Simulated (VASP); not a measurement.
Crystal: Mg3CdSe4.

```
CELL_PARAMETERS angstrom
5.51204 0.00000 0.00000
0.00000 5.51204 0.00000
0.00000 0.00000 5.51204
ATOMIC_POSITIONS crystal
Mg 0.00000 0.00000 0.50000
Mg 0.00000 0.50000 0.00000
Mg 0.50000 0.00000 0.00000
Cd 0.50000 0.50000 0.50000
Se 0.00000 0.00000 0.00000
Se 0.50000 0.50000 0.00000
Se 0.50000 0.00000 0.50000
Se 0.00000 0.50000 0.50000
```

The cell was generated, and may not be a known phase.

| Property | Result |
| --- | --- |
| Program | VASP 6.6.1 |
| Task | relaxation of cell and atoms |
| Functional | PBE |
| Potentials or basis | VASP PAW PBE potentials, release 64 (Mg, Cd, Se) |
| Cutoff | 600 eV |
| k mesh | 2 × 2 × 2 |
| Occupations | gaussian, width 0.15 eV |
| Spin | no spin polarisation |

At the start: pressure 3.0 GPa; volume 20.93 Å³/atom.

**Question.** How do energy, volume and symmetry change on relaxing?

**Answer.** Over 3 steps the energy falls by 8.8 meV/atom and the volume is 21.90 Å³/atom (+4.6 %); space group Pm-3m (No. 221, to 0.1 Å) before and after.

The path:
```
step  energy change (eV)  largest force (eV/Å)  pressure (GPa)  volume (Å³)
   1              0.0000                0.0000            3.02       167.47
   2             -0.0660                0.0000           -0.66       177.21
   3             -0.0701                0.0000            0.01       175.21
```

Final structure:
```
CELL_PARAMETERS angstrom
5.59570 0.00000 0.00000
0.00000 5.59570 0.00000
0.00000 0.00000 5.59570
ATOMIC_POSITIONS crystal
Mg 0.00000 0.00000 0.50000
Mg 0.00000 0.50000 0.00000
Mg 0.50000 0.00000 0.00000
Cd 0.50000 0.50000 0.50000
Se 0.00000 0.00000 0.00000
Se 0.50000 0.50000 0.00000
Se 0.50000 0.00000 0.50000
Se 0.00000 0.50000 0.50000
```

Caveat: the k points lie up to 0.56 Å⁻¹ apart in the final cell.

Time and hardware: the PBE cell relaxation behind this (8 atoms in its input) took 2.2 min of wall time on one MPI rank of Intel Xeon 8481C. Launch command: `mpirun -np 1 vasp_std > vasp.out`. The host was shared, so the time is rough.
